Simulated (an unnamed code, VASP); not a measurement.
# One calculation of TaGe2, two programs

INCAR

```
ALGO = Normal
DIPOL = 0.5 0.5 0.294
EDIFF = 1E-6
ENCUT = 410
GGA = PE
GGA_COMPAT = F
IDIPOL = 3
ISIF = 2
ISMEAR = 0
LASPH = T
LCHARG = F
LDIPOL = T
LREAL = F
LWAVE = F
NBANDS = 26
NELM = 120
NELMDL = -8
PREC = Accurate
SIGMA = 0.1
```

The input KPOINTS:

```
k-points
0
Gamma
  18 18 1
```

Contents of POSCAR:

```
TaGe2
1.0
    2.9083927123      0.0000000021      0.0000000000
   -1.4541963580      2.5187419720      0.0000000000
    0.0000000000      0.0000000000     30.6451098400
Ta Ge
1 2
Direct
    0.0000000000      0.0000000000      0.2936847036
    0.6666666667      0.3333333333      0.3704761423
    0.3333333333      0.6666666667      0.2168932649
```

Input for the unnamed code:

```yaml
crystal:
  lattice:
    - [2.9083927123, 2.1e-09, 0.0]
    - [-1.454196358, 2.518741972, 0.0]
    - [0.0, 0.0, 30.64510984]
  atoms:
    - { symbol: Ta, position: [0.0, 0.0, 0.2936847036] }
    - { symbol: Ge, position: [0.6666666667, 0.3333333333, 0.3704761423] }
    - { symbol: Ge, position: [0.3333333333, 0.6666666667, 0.2168932649] }
  periodic: [true, true, false]
basis:
  ecutwfc: 420
kpoints:
  mp_grid: { grid: [18, 18, 1] }
hamiltonian:
  xc: pbe
scf:
  occupations: { method: gaussian, width: 0.1 }
  initial_density: { chi_scale: 0.1 }
output:
  forces: true
  eigenvalues: true
  stress: true
```

Alike in both runs: task single point; functional PBE; k mesh 18 × 18 × 1; occupations gaussian, width 0.1 eV; no spin polarisation.

|  | VASP | unnamed code |
| --- | --- | --- |
| version | VASP 6.6.1 | unnamed code |
| potentials or method | VASP PAW PBE potentials, release 64 (Ta_pv, Ge_d), cutoff 410 eV | scalar-relativistic, plane waves, PAW |
| valence electrons in the cell | 39 | 41 |

```tsv
	VASP	unnamed code	unnamed code less VASP
gap on the k mesh at the Fermi level (eV)	none	none	-
rms of the force components (eV/Å)	0.005	0.000	-0.0046
```

Atom by atom the forces differ by 0.005 eV/Å (rms over components). A gap of «none» marks a metal or a gap that the smearing closes. The functional is the same, so the differences come from potentials, cutoffs and numerics. VASP's potentials hold 39 valence electrons a cell and the unnamed code's 41, so a difference there can come from the potentials and not from the codes. The unnamed code's warnings: slab cell height set.

Spin-orbit coupling is off throughout.

Time and hardware:

- unnamed code: 38 s of wall time on 1 thread of an Arm Neoverse N1, started by `dft run input.yaml --threads 1 --pin off --max-ram 2048MiB --backend cpu --events-out ev --progress --plain --runs-dir out`.

Each run was timed once on a shared host, so it is rough. A run may also have computed things that aren't shown. The unnamed code was a development build.
